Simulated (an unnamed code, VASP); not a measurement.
**MgSe in VASP and in the unnamed code**

File INCAR:

```
SYSTEM = MgSe
PREC = Accurate ; ENCUT = 600
EDIFF = 1E-6 ; ISMEAR = 0
SIGMA = 0.02 ; LREAL = .FALSE.
LASPH = .TRUE. ; NELM = 120
ALGO = Normal ; ISIF = 2
LWAVE = .FALSE. ; LCHARG = .FALSE.
GGA = PE ; NBANDS = 11
GGA_COMPAT = .FALSE.
```

File KPOINTS:

```
Automatic mesh
0
G
  8 8 8
  0 0 0
```

The input POSCAR:

```
MgSe
1.0
    0.0000000000      2.9363080157      2.9363080157
    2.9363080157      0.0000000000      2.9363080157
    2.9363080157      2.9363080157      0.0000000000
Mg Se
1 1
Direct
    0.0000000000      0.0000000000      0.0000000000
    0.2500000000      0.2500000000      0.2500000000
```

Input for the unnamed code:

```yaml
crystal:
  lattice:
    - [0.0, 2.9363080157, 2.9363080157]
    - [2.9363080157, 0.0, 2.9363080157]
    - [2.9363080157, 2.9363080157, 0.0]
  atoms:
    - { symbol: Mg, position: [0.0, 0.0, 0.0] }
    - { symbol: Se, position: [0.25, 0.25, 0.25] }
basis:
  ecutwfc: 420
kpoints:
  mp_grid: { grid: [8, 8, 8] }
hamiltonian:
  xc: pbe
scf:
  occupations: { method: gaussian, width: 0.02 }
output:
  forces: true
  stress: true
  eigenvalues: true
  write_density: true
  write_potential: true
  elf: true
  volumetric_format: npy
```

Alike in both runs: task single point; functional PBE; k mesh 8 × 8 × 8; occupations gaussian, width 0.02 eV; no spin polarisation.

|  | VASP | unnamed code |
| --- | --- | --- |
| version | VASP 6.6.1 | unnamed code |
| potentials or method | VASP PAW PBE potentials, release 64 (Mg, Se), cutoff 600 eV | scalar-relativistic, plane waves, PAW |
| valence electrons in the cell | 8 | 26 |

|  | VASP | unnamed code | unnamed code less VASP |
| --- | --- | --- | --- |
| gap on the k mesh at the Fermi level (eV) | 2.81 | 2.81 | +0.006 |
| least direct gap on the mesh (eV) | 2.81 | 2.81 | +0.006 |
| pressure (GPa) | 3.1 | 3.2 | +0.04 |

VASP's potentials hold 8 valence electrons a cell and the unnamed code's 26, so a difference there can come from the potentials and not from the codes.

Run times:

|  | VASP | unnamed code |
| --- | --- | --- |
| wall time | not given | 1.9 s |
| run on | 1 core | 1 thread |
| processor | AMD EPYC 9R45 (Zen 5) | Intel Xeon Platinum 8488C (Sapphire Rapids) |
| launch command | `mpirun -np 1 vasp_std > vasp.out` | `dft run input.yaml --threads 1 --pin off --max-ram 2560MiB --backend cpu --events-out ev --progress --plain --runs-dir out` |

Each time is that of a single run on a host shared with other jobs, which can slow it. A time includes anything else that the run computed. The unnamed code was a development build.
